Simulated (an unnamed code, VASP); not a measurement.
# MgO in VASP and in the unnamed code

```
Mg O
1.0
     2.53914    0.00000    0.00000
     0.00000    2.53914    0.00000
     0.00000    0.00000    2.60495
Mg O
1 1
Direct
  0.00000 0.00000 0.00000
  0.50000 0.50000 0.50000
```

Change from the starting cell: epitaxial_xy strain -3.2%.

Alike in both runs: task single point; functional PBE; k mesh 10 × 10 × 10; occupations fermi-dirac, width 0.02 eV; no spin polarisation.

|  | VASP | unnamed code |
| --- | --- | --- |
| version | VASP 6.6.1 | unnamed code |
| potentials or method | VASP PAW PBE potentials, release 64 (Mg, O) | plane waves, PAW |
| plane-wave cutoff (eV) | 520 | 420 |
| valence electrons in the cell | 8 | 16 |

The unnamed code gave:

- gap on the k mesh at the Fermi level (eV): 3.22
- pressure (GPa): 20.0
- traceless stress, the component that is largest in VASP (GPa): -12.81

Problem. Estimate VASP's values.

Solution. gap on the k mesh at the Fermi level (eV): 3.20; pressure (GPa): 19.2; traceless stress, the component that is largest in VASP (GPa): -12.89.

With one functional, cell and mesh, what is left measures potentials, basis and numerics. VASP's potentials hold 8 valence electrons a cell and the unnamed code's 16, so a difference there can come from the potentials and not from the codes.

Run times:

- unnamed code: 0.7 s of wall time on 4 threads of an Arm Neoverse V1, started by `dft run input.yaml --threads 4 --pin off --max-ram 3686MiB --backend cpu --events-out ev --progress --plain --runs-dir out`.

Each time is that of a single run on a host shared with other jobs, which can slow it. A time includes anything else that the run computed. The unnamed code was a development build. These times show the scale of the cost.
